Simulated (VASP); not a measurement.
Wanted: the native input for a VASP 6.6.1 run.

| Quantity | Value |
| --- | --- |
| Task | single point |
| Functional | PBE |
| Potentials or basis | VASP PAW PBE potentials, release 64 (Si, C) |
| Cutoff | 520 eV |
| k mesh | 1 × 1 × 1 |
| Occupations | fermi-dirac, width 0.01 eV |
| Spin | no spin polarisation |
| Dipole correction | no |
| Further INCAR settings | LREAL = Auto; ALGO = Normal; EDIFF = 1e-06; NBANDS = 83 |

The structure of Si16C15 (a cell with a defect) lies in POSCAR:

```
Si16C15
1.0
   -4.3797050000      4.3797050000     -4.3797050000
    4.3797050000      4.3797050000      4.3797050000
    4.3797050000     -4.3797050000     -4.3797050000
Si C
16 15
Direct
    0.0043427955      0.0004352722      0.7413524928
    0.0026433422      0.2466020424      0.4987077946
    0.0026340853      0.4986537868      0.2466280110
    0.0041194394      0.7400611044      0.0002544086
    0.2478455813      0.0002722704      0.4983125682
    0.2622314675      0.2582077385      0.2580372373
    0.2478327483      0.4982874365      0.0002376041
    0.2520071364      0.7532373830      0.7531915626
    0.4989528174      0.0002833609      0.2470528607
    0.4990002920      0.2470631705      0.0002309151
    0.5038638931      0.5014859673      0.7478672029
    0.5040009697      0.7479685086      0.5015355566
    0.6754902346      0.0001058684      0.0001346885
    0.7561802817      0.2522637561      0.7537004731
    0.7496475073      0.5020954165      0.5020630401
    0.7561538893      0.7537493754      0.2524345566
    0.5006408547      0.2497103086      0.2496718067
    0.0025589383      0.2498608849      0.7533816966
   -0.0001146246      0.4986499422      0.4986591278
    0.0024987897      0.7533598352      0.2499255772
    0.2512215895      0.0002079395      0.7507108136
    0.2491800071      0.2468987883      0.4962498725
    0.2492634700      0.4964442079      0.2469486865
    0.2512610587      0.7507167151      0.0001781835
    0.5014545241      0.0001928917      0.5016477828
    0.5014712085      0.5016806220      0.0001823086
    0.4973105644      0.7431719348      0.7431534677
    0.7543438875      0.0001256170      0.2571072708
    0.7544058550      0.2570448016      0.0001182195
    0.7527882458      0.5037238264      0.7505420686
    0.7530154065      0.7507569279      0.5040044250
```

These files were run (other wordings do the same):

INCAR

```
SYSTEM = Si16C15
PREC = Accurate
ENCUT = 520
EDIFF = 1E-6
ISMEAR = -1
SIGMA = 0.01
LREAL = Auto
LASPH = .TRUE.
NELM = 120
ALGO = Normal
ISIF = 2
LWAVE = .FALSE.
LCHARG = .FALSE.
GGA = PE
NBANDS = 83
GGA_COMPAT = .FALSE.
```

KPOINTS

```
Automatic mesh
0
G
  1 1 1
  0 0 0
```

Potentials or basis: VASP PAW PBE potentials, release 64 (Si, C).

The run is started by

```console
$ cat potpaw_PBE.64/Si/POTCAR potpaw_PBE.64/C/POTCAR > POTCAR
$ mpirun -np 1 vasp_gam > vasp.out
```

Results of the run:

```
Pressure      : 1.8 GPa
Largest force : 0.019 eV/Å
```

Caveat: the k points lie up to 1.01 Å⁻¹ apart, too coarse for converged energies, forces and pressures.

It took 79 s on 1 thread of Intel(R) Xeon(R) Processor (Emerald Rapids), on a shared host, peak memory 0.38 GiB.
